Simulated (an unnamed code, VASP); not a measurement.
## One calculation of InSb3, two programs

The input INCAR:

```
  PREC = Accurate
  ENCUT = 600
  EDIFF = 1E-6
  ISMEAR = 0
  SIGMA = 0.1
  LREAL = F
  LASPH = T
  NELM = 80
  ALGO = Normal
  ISIF = 3
  LWAVE = F
  LCHARG = F
  GGA = PE
  IBRION = 2
  NSW = 90
  EDIFFG = -0.04
```

KPOINTS

```
Automatic mesh
0
Gamma
  6 6 6
```

The input POSCAR:

```
InSb3
1.0
    2.6257625300      1.5159847000      5.5034636300
   -2.6257625300      1.5159847000      5.5034636300
    0.0000000000     -3.0319694100      5.5034636300
In Sb
1 3
Direct
    0.5000000000      0.5000000000      0.5000000000
    0.0000000000      0.0000000000      0.5000000000
    0.5000000000      0.0000000000      0.0000000000
    0.0000000000      0.5000000000      0.0000000000
```

Input for the unnamed code:

```yaml
crystal:
  lattice:
    - [2.62576253, 1.5159847, 5.50346363]
    - [-2.62576253, 1.5159847, 5.50346363]
    - [0.0, -3.03196941, 5.50346363]
  atoms:
    - { symbol: In, position: [0.5, 0.5, 0.5] }
    - { symbol: Sb, position: [0.0, 0.0, 0.5] }
    - { symbol: Sb, position: [0.5, 0.0, 0.0] }
    - { symbol: Sb, position: [0.0, 0.5, 0.0] }
basis:
  ecutwfc: 420
kpoints:
  mp_grid: { grid: [6, 6, 6] }
hamiltonian:
  xc: pbe
scf:
  occupations: { method: gaussian, width: 0.1 }
  lower_state_search: "off"
output:
  forces: true
  stress: true
  eigenvalues: true
relax:
  adjacent_minimum: "off"
  f_tol: 0.04
  max_steps: 70
  cell: { stress_tol: 0.4 }
```

Alike in both runs: task relaxation of cell and atoms; functional PBE; k mesh 6 × 6 × 6; occupations gaussian, width 0.1 eV; no spin polarisation.

|  | VASP | unnamed code |
| --- | --- | --- |
| version | VASP 6.6.1 | unnamed code |
| potentials or method | VASP PAW PBE potentials, release 64 (In_d, Sb), cutoff 600 eV | scalar-relativistic, plane waves, PAW |
| valence electrons in the cell | 28 | 58 |

```tsv
	VASP	unnamed code	unnamed code less VASP
gap on the k mesh at the Fermi level, each at its own relaxed structure (eV)	none	none	-
relaxed volume (Å³/atom)	27.83	27.82	-0.015
relaxed cell length with the largest relative difference (Å)	4.811	4.810	-0.0008
```

A gap of «none» marks a metal or a gap that the smearing closes. VASP's potentials hold 28 valence electrons a cell and the unnamed code's 58, so a difference there can come from the potentials and not from the codes.

Spin-orbit coupling is off throughout. Noted on VASP's run: the volume moved by over 15 %.

How long it took:

- unnamed code: 171 s of wall time on 1 thread of an Intel Xeon Platinum 8259CL (Skylake/Cascade Lake), started by `dft run input.yaml --threads 1 --pin off --max-ram 2560MiB --backend cpu --events-out ev --progress --plain --runs-dir out`.

Each time is that of a single run on a shared host, so it is rough. The unnamed code's time covers its whole relaxation, of 22 steps. The unnamed code was a development build. These times show the scale of the cost.
